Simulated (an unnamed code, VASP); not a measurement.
## One calculation of Cu2O, two programs

```
Cu O
1.0
     4.24608    0.00000    0.00000
     0.00000    4.24608    0.00000
     0.00000    0.00000    4.24608
Cu O
4 2
Direct
  0.25000 0.25000 0.25000
  0.25000 0.75000 0.75000
  0.75000 0.75000 0.25000
  0.75000 0.25000 0.75000
  0.00000 0.00000 0.00000
  0.50000 0.50000 0.50000
```

Alike in both runs: task single point; functional HSE06; k mesh 4 × 4 × 4; no spin polarisation.

|  | VASP | unnamed code |
| --- | --- | --- |
| version | VASP 6.6.1 | unnamed code |
| potentials or method | VASP PAW PBE potentials, release 64 (Cu, O) | plane waves, PAW |
| plane-wave cutoff (eV) | 520 | 420 |
| occupations | gaussian, width 0.01 eV | fixed |
| valence electrons in the cell | 56 | 88 |

The unnamed code gave:

- gap on the k mesh at the Fermi level (eV): 2.03
- pressure (GPa): 3.1

Task: Which values does VASP return?

Result: gap on the k mesh at the Fermi level (eV): 2.05; pressure (GPa): 3.9.

VASP's potentials hold 56 valence electrons a cell and the unnamed code's 88, so a difference there can come from the potentials and not from the codes. The unnamed code's warnings: stress exchange threshold loose, stress scf threshold loose.

Cost of the runs:

- unnamed code: 50 s of wall time on 1 NVIDIA H100 GPU, with 2 threads of an AMD EPYC 7R13 (Zen 3).

Each run was timed once on a shared host, so it is rough. A run may also have computed things that aren't shown. The unnamed code was a development build. These times show the scale of the cost.
